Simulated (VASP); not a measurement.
# Ta5Cu (P-3m1) in VASP: single point with PBE

Aim: the single point of Ta5Cu with PBE.

Program: VASP 6.6.1. These are calculated values, not measurements. Logs are shortened: lines on timing, memory, paths and dates and some standing lists are left out, and cuts for length are marked.

## Step 1: The cell of the first run

Symmetry: P-3m1, No. 164, trigonal system. The conventional cell has a = 4.620 Å, b = 4.620 Å, c = 5.646 Å, α = 90.00°, β = 90.00°, γ = 120.00°. Ta (site symmetry 3m) has 11 Ta at 2.81 to 3.30 Å and 3 Cu at 2.81 Å within 3.7 Å. Within 3.7 Å of Ta (site symmetry 3m) lie 11 Ta at 2.81 to 3.22 Å and 3 Cu at 3.29 Å. Within 3.7 Å of Ta (site symmetry -3m) lie 12 Ta at 2.82 to 3.30 Å and 2 Cu at 2.82 Å. Cu (site symmetry -3m) has 14 Ta at 2.81 to 3.29 Å within 3.7 Å.

## Step 2: Single point, PBE

File INCAR:

```
PREC = Accurate ; ENCUT = 600
EDIFF = 1E-6 ; ISMEAR = 0
SIGMA = 0.2 ; LREAL = False
LASPH = True ; NELM = 120
ALGO = Normal ; ISIF = 2
LWAVE = False ; LCHARG = True
GGA = PE ; LELF = True
LVHAR = True ; NBANDS = 42
GGA_COMPAT = False
```

File KPOINTS:

```
regular mesh
0
Gamma
  4 4 3
```

File POSCAR:

```
Ta5Cu
1.0
    4.6198591957      0.0000000000      0.0000000000
   -2.3099295978      4.0009154254      0.0000000000
    0.0000000000      0.0000000000      5.6460156820
Ta Cu
5 1
Direct
    0.6666666667      0.3333333333      0.8431928638
    0.3333333333      0.6666666667      0.6595569590
    0.3333333333      0.6666666667      0.1568071362
    0.6666666667      0.3333333333      0.3404430410
    0.0000000000      0.0000000000      0.5000000000
    0.0000000000      0.0000000000      0.0000000000
```

Potentials or basis: VASP PAW PBE potentials, release 64 (Ta_pv, Cu).

On the command line:

```console
$ cat potpaw_PBE.64/Ta_pv/POTCAR potpaw_PBE.64/Cu/POTCAR > POTCAR
$ mpirun -np 1 vasp_std > vasp.out
```

OUTCAR:

```text
PREC = Accurate
   ENCUT = 600
   EDIFF = 1E-6
   ISMEAR = 0
   LREAL = False
   LASPH = True
   NELM = 120
   ISIF = 2
   GGA = PE

 ion  position               nearest neighbor table
   1  0.667  0.333  0.843-   4 2.81   6 2.81   6 2.81   6 2.81   4 2.84   2 2.86   2 2.86   2 2.86
                             3 3.20   3 3.20   3 3.20   5 3.30   5 3.30   5 3.30
   2  0.333  0.667  0.660-   3 2.81   5 2.82   5 2.82   5 2.82   3 2.84   1 2.86   1 2.86   1 2.86
                             4 3.22   4 3.22   4 3.22
   3  0.333  0.667  0.157-   2 2.81   6 2.81   6 2.81   6 2.81   2 2.84   4 2.86   4 2.86   4 2.86
                             1 3.20   1 3.20   1 3.20   5 3.30   5 3.30   5 3.30
   4  0.667  0.333  0.340-   1 2.81   5 2.82   5 2.82   5 2.82   1 2.84   3 2.86   3 2.86   3 2.86
                             2 3.22   2 3.22   2 3.22
   5  0.000  0.000  0.500-   2 2.82   4 2.82   2 2.82   4 2.82   4 2.82   2 2.82   6 2.82   6 2.82
                             3 3.30   1 3.30   3 3.30   1 3.30   1 3.30   3 3.30
   6  0.000  0.000  0.000-   1 2.81   3 2.81   3 2.81   1 2.81   1 2.81   3 2.81   5 2.82   5 2.82

  LATTYP: Found a hexagonal cell.
 ALAT       =     4.6198591957
 C/A-ratio  =     1.2221185631

  Lattice vectors:

 A1 = (   4.6198591957,   0.0000000000,   0.0000000000)
 A2 = (  -2.3099295978,   4.0009154254,   0.0000000000)
 A3 = (   0.0000000000,   0.0000000000,   5.6460156820)

Analysis of symmetry for initial positions (statically):
=====================================================================
 Subroutine PRICEL returns:
 Original cell was already a primitive cell.

 Routine SETGRP: Setting up the symmetry group for a
 hexagonal supercell.

 Subroutine GETGRP returns: Found 12 space group operations
 (whereof 12 operations were pure point group operations)
 out of a pool of 24 trial point group operations.

The static configuration has the point symmetry D_3d.

Analysis of symmetry for dynamics (positions and initial velocities):
=====================================================================
 Subroutine PRICEL returns:
 Original cell was already a primitive cell.

 Routine SETGRP: Setting up the symmetry group for a
 hexagonal supercell.

 Subroutine GETGRP returns: Found 12 space group operations
 (whereof 12 operations were pure point group operations)
 out of a pool of 24 trial point group operations.

The dynamic configuration has the point symmetry D_3d.

 Subroutine INISYM returns: Found 12 space group operations
 (whereof 12 operations are pure point group operations),
 and found     1 'primitive' translations

[... 92 lines left out ...]
   ISIF   =      2    stress and relaxation
   ISYM   =      2    0-nonsym 1-usesym 2-fastsym
   POTIM  = 0.5000    time-step for ionic-motion
   TEBEG  =    0.0;   TEEND  =   0.0 temperature during run
   PSTRESS=    0.0 pullay stress
   NELECT =      66.0000    total number of electrons
   NUPDOWN=      -1.0000    fix difference up-down
   EMIN   =  10.00;   EMAX   =-10.00  energy-range for DOS
   EFERMI =   0.00;   METHOD = LEGACY
   ISMEAR =     0;   SIGMA  =   0.20  broadening in eV -4-tet -1-fermi 0-gaus
   EFERMI_NEDOS =   21; number of points for ismear=-14 and -15
   IALGO  =     38    algorithm
   IMIX   =      4    mixing-type and parameters
     AMIX     =   0.40;   BMIX     =  1.00
     AMIX_MAG =   1.60;   BMIX_MAG =  1.00
  volume/ion in A,a.u.               =      17.39       117.37
  Fermi-wavevector in a.u.,A,eV,Ry     =   1.405226  2.655491 26.866870  1.974659
  Thomas-Fermi vector in A             =   2.527708
   LORBIT       =      0    0 simple, 1 ext, 2 COOP (PROOUT), +10 PAW based schemes
   GGA     = PE    functional components
   LHFCALC =     F    Hartree Fock is set to
   AEXX    =    0.0000 exact exchange contribution
   IVDW    =     0    specifies the selected vdW correction
   LEPSILON=     F    determine dielectric tensor
   LRPA    =     F    only Hartree local field effects (RPA)
 non-spin polarized calculation
 Gauss-broadening in eV      SIGMA  =   0.20
  energy-cutoff  :      600.00
  volume of cell :      104.36
 maximum number of plane-waves:      3521
 NGX is ok and might be reduce to    40

 number of electron      65.9999993 magnetization

 Free energy of the ion-electron system (eV)
  ---------------------------------------------------
  ext. energy  EPLUGINS =         0.00000000
  ---------------------------------------------------
  free energy    TOTEN  =       -61.96738597 eV

  energy without entropy =      -61.83063392  energy(sigma->0) =      -61.89900994

 E-fermi :   5.6399     XC(G=0): -12.4955

 val. band max:        5.6170190533   @ k =   0.2500   0.2500   0.3333
 cond. band min:       5.6572511036   @ k =   0.0000   0.0000   0.0000
 fundamental gap:      0.0402320503
 Fermi energy:         5.6398506662

 k-point     1 :       0.0000    0.0000    0.0000
  band No.  band energies     occupation
      1     -28.6288      2.00000
      2     -28.5726      2.00000
      3     -28.4950      2.00000
      4     -28.4950      2.00000
      5     -28.4008      2.00000
      6     -28.4008      2.00000
[... 394 lines left out ...]
     41       8.9435      0.00000
     42       9.7208      0.00000

------------------------ aborting loop because EDIFF is reached ----------------------------------------

  FORCE on cell =-STRESS in cart. coord.  units (eV):
  Direction    XX          YY          ZZ          XY          YZ          ZX
  --------------------------------------------------------------------------------------
  -------------------------------------------------------------------------------------
  Total        0.2884659      0.2884659     -0.1720962      0.0000000      0.0000000      0.0000000
  in kB        4.4286865      4.4286865     -2.6421150      0.0000000      0.0000000      0.0000000
  external PRESSURE =       2.0717527 kB  Pullay stress =       0.0000000 kB

 VOLUME and BASIS-vectors are now :
 -----------------------------------------------------------------------------
  energy-cutoff  :      600.00
  volume of cell :      104.36
      direct lattice vectors                 reciprocal lattice vectors
     4.619859196  0.000000000  0.000000000     0.216456813  0.124971399  0.000000000
    -2.309929598  4.000915425  0.000000000     0.000000000  0.249942799  0.000000000
     0.000000000  0.000000000  5.646015682     0.000000000  0.000000000  0.177116051

 POSITION                                       TOTAL-FORCE (eV/Angst)
 -----------------------------------------------------------------------------------
      2.30993      1.33364      4.76068        -0.000000     -0.000000      0.006666
     -0.00000      2.66728      3.72387        -0.000000      0.000000      0.018282
     -0.00000      2.66728      0.88534         0.000000      0.000000     -0.006666
      2.30993      1.33364      1.92215         0.000000      0.000000     -0.018282
      0.00000      0.00000      2.82301         0.000000      0.000000      0.000000
      0.00000      0.00000      0.00000         0.000000      0.000000      0.000000
 -----------------------------------------------------------------------------------
    total drift:                                0.000000     -0.000000      0.000000

  FREE ENERGIE OF THE ION-ELECTRON SYSTEM (eV)
  ---------------------------------------------------
  free  energy   TOTEN  =       -61.9673859669 eV

  energy  without entropy=      -61.8306339215  energy(sigma->0) =      -61.89900994
```

stdout:

```text
POSCAR found type information on POSCAR TaCu
 POSCAR found :  2 types and       6 ions
 scaLAPACK will be used
 LDA part: xc-table for (Slater+PW92), standard interpolation
 POSCAR, INCAR and KPOINTS ok, starting setup
 FFT: planning ... GRIDC
 FFT: planning ... GRID_SOFT
 FFT: planning ... GRID
 WAVECAR not read
 entering main loop
```

Wall time 3 min (1 thread of Intel Xeon 8481C, shared host); peak memory 0.27 GiB.

Results:

```
Free energy            : -61.9674 eV
Pressure               : 0.2 GPa
Largest force          : 0.018 eV/Å
Band gap on the k mesh : zero (bands 33 and 34 overlap by 0.30 eV)
```

Forces on the atoms (eV/Å):
```
Ta   0.000  0.000  0.007
Ta   0.000  0.000  0.018
Ta   0.000  0.000 -0.007
Ta   0.000  0.000 -0.018
Ta   0.000  0.000  0.000
Cu   0.000  0.000  0.000
```

Stress tensor (GPa, compression positive):
```
 0.44  0.00  0.00
 0.00  0.44  0.00
 0.00  0.00 -0.26
```

Levels at points of the mesh, in eV from the Fermi level:
```
           k point  band 31  band 32  band 33  band 34  band 35  band 36
(0.00, 0.00, 0.00)    -0.60    -0.28    -0.28     0.02     0.02     2.68
(0.50, 0.00, 0.00)    -0.38    -0.27    -0.16     1.06     1.11     1.13
```

Caveat: the k points lie up to 0.39 Å⁻¹ apart; spin-orbit coupling is left out, which moves the levels of the heavy elements.

The gap in the log of VASP goes by the Fermi energy; the results here count the filled bands.